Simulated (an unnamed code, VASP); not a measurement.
## One calculation of SnSe2, two programs

```
CELL_PARAMETERS angstrom
3.75991 0.00000 0.00000
-1.87995 3.25617 0.00000
0.00000 0.00000 30.53192
ATOMIC_POSITIONS crystal
Sn 0.33333 0.66667 0.29477
Se 0.66667 0.33333 0.35060
Se 0.66667 0.33333 0.23895
```

Alike in both runs: task single point; functional r2SCAN; k mesh 12 × 12 × 1; occupations fermi-dirac, width 0.02 eV; no spin polarisation.

|  | VASP | unnamed code |
| --- | --- | --- |
| version | VASP 6.6.1 | unnamed code |
| potentials or method | VASP PAW PBE potentials, release 64 (Sn_d, Se) | plane waves, PAW |
| plane-wave cutoff (eV) | 520 | 500 |
| valence electrons in the cell | 26 | 46 |

```tsv
	VASP	unnamed code	unnamed code less VASP
rms of the force components (eV/Å)	0.006	0.000	-0.0062
```

VASP's potentials were made for PBE, not for r2SCAN. Atom by atom the forces differ by 0.006 eV/Å (rms over components). VASP's potentials hold 26 valence electrons a cell and the unnamed code's 46, so a difference there can come from the potentials and not from the codes.

Run times:

- unnamed code: 22 s of wall time on 2 threads of an Arm Neoverse V2, started by `dft run input.yaml --threads 2 --pin off --max-ram 2764MiB --backend cpu --events-out ev --progress --plain --runs-dir out`.

Each run was timed once on a shared host, so it is rough. A run may also have computed things that aren't shown. The unnamed code was a development build.
